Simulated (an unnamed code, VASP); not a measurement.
## One calculation of HgTe, two programs

The input INCAR:

```
SYSTEM = HgTe
  ALGO = Normal
  EDIFF = 1E-6
  ENCUT = 520
  GGA = PS
  ISIF = 2
  ISMEAR = 0
  LASPH = .TRUE.
  LCHARG = .FALSE.
  LREAL = .FALSE.
  LWAVE = .FALSE.
  NBANDS = 36
  NELM = 100
  PREC = Accurate
  SIGMA = 0.02
```

Contents of KPOINTS:

```
k-points
0
G
  12 12 4
  0 0 0
```

The input POSCAR:

```
HgTe
1.0
    4.3775253588      0.0000000000      0.0000000000
   -2.1887626794      3.7910481664      0.0000000000
    0.0000000000      0.0000000000     10.4363395550
Hg Te
3 3
Direct
    0.3533377184      0.3533377184      0.0000000000
    0.0000000000      0.6466622816      0.6666666667
    0.6466622816      0.0000000000      0.3333333333
    0.4483577584      0.4483577584      0.5000000000
    0.0000000000      0.5516422416      0.1666666667
    0.5516422416      0.0000000000      0.8333333333
```

Input for the unnamed code:

```yaml
crystal:
  lattice:
    - [4.3775253588, 0.0, 0.0]
    - [-2.1887626794, 3.7910481664, 0.0]
    - [0.0, 0.0, 10.436339555]
  atoms:
    - { symbol: Hg, position: [0.3533377184, 0.3533377184, 0.0] }
    - { symbol: Hg, position: [0.0, 0.6466622816, 0.6666666667] }
    - { symbol: Hg, position: [0.6466622816, 0.0, 0.3333333333] }
    - { symbol: Te, position: [0.4483577584, 0.4483577584, 0.5] }
    - { symbol: Te, position: [0.0, 0.5516422416, 0.1666666667] }
    - { symbol: Te, position: [0.5516422416, 0.0, 0.8333333333] }
basis:
  ecutwfc: 420
kpoints:
  mp_grid: { grid: [12, 12, 4] }
  band_path: { path: [VBM, CBM], npoints: 2 }
hamiltonian:
  xc: pbesol
scf:
  occupations: { method: gaussian, width: 0.02 }
output:
  forces: true
  stress: true
  eigenvalues: true
checkpoint:
  read: start.run
  write: ck
  compress: false
  write_wavefunctions: false
  write_every: 100000
```

Alike in both runs: task single point; functional PBEsol; k mesh 12 × 12 × 4; occupations gaussian, width 0.02 eV; no spin polarisation.

```csv
,VASP,unnamed code
version,VASP 6.6.1,unnamed code
potentials or method,"VASP PAW PBE potentials, release 64 (Hg, Te), cutoff 520 eV","scalar-relativistic, plane waves, PAW"
valence electrons in the cell,54,108
```

The unnamed code gave:

```
gap on the k mesh at the Fermi level (eV)                     : 0.14
least direct gap on the mesh (eV)                             : 0.55
pressure (GPa)                                                : 0.9
traceless stress, the component that is largest in VASP (GPa) : -0.93
rms of the force components (eV/Å)                            : 0.001
```

Task: Estimate VASP's values.

Result: gap on the k mesh at the Fermi level (eV): 0.12; least direct gap on the mesh (eV): 0.54; pressure (GPa): 1.1; traceless stress, the component that is largest in VASP (GPa): -0.91; rms of the force components (eV/Å): 0.012.

VASP's potentials were made for PBE, not for PBEsol. Atom by atom the forces differ by 0.013 eV/Å (rms over components). VASP's potentials hold 54 valence electrons a cell and the unnamed code's 108, so a difference there can come from the potentials and not from the codes.

Spin-orbit coupling is off throughout.

How long it took:

- unnamed code: 98 s of wall time on 1 thread of an Intel Xeon 6975P-C (Granite Rapids), started by `dft run input.yaml --threads 1 --pin off --max-ram 2560MiB --backend cpu --events-out ev --progress --plain --runs-dir out`.

Each run was timed once on a shared host, so it is rough. A run may also have computed things that aren't shown. The unnamed code was a development build. These times show the scale of the cost.
